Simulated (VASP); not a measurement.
## BaO: single point with r2SCAN

The system is BaO.

```xyz
2
Lattice="0.0000 2.7721 2.7721 2.7721 0.0000 2.7721 2.7721 2.7721 0.0000" Properties=species:S:1:pos:R:3 pbc="T T T"
Ba    0.0000    0.0000    0.0000
O     2.7721    2.7721    2.7721
```

```yaml
Program: VASP 6.6.1
Task: single point
Functional: r2SCAN
Potentials_or_basis: VASP PAW PBE potentials, release 64 (Ba_sv, O_h)
Cutoff: 1480 eV
k_mesh: 8 × 8 × 8
Occupations: gaussian, width 0.01 eV
Spin: no spin polarisation
Dipole_correction: no
Further_INCAR_settings: ALGO = Normal; EDIFF = 1e-06; NBANDS = 15
```

The pressure is 1.6 GPa and the band gap on the k mesh is 2.32 eV.

Levels at points of the mesh, in eV from the valence-band top:
```
           k point  band 4  band 5  band 6  band 7  band 8  band 9  band 10  band 11  band 12  band 13
(0.00, 0.00, 0.00)  -10.76  -10.76   -0.36   -0.36   -0.36    4.12     5.13     5.13     5.13     7.56
(0.50, 0.00, 0.00)  -10.88  -10.88   -1.96   -1.49   -1.49    5.31     7.65     7.65     8.69    11.15
(0.50, 0.50, 0.00)  -11.34  -11.34   -0.17   -0.17    0.00    2.32     6.56     9.54     9.96    10.22
```

Run time: 11 min on 1 thread of Intel(R) Xeon(R) Platinum 8259CL CPU @ 2.50GHz (Skylake/Cascade Lake), on a shared host, peak memory 0.45 GiB.

Caveat: the PAW data sets were made with another functional, which shifts forces and pressure a little; spin-orbit coupling is left out, which moves the levels of the heavy elements. r2SCAN opens gaps a little over a GGA but as a rule still falls short of measured ones.
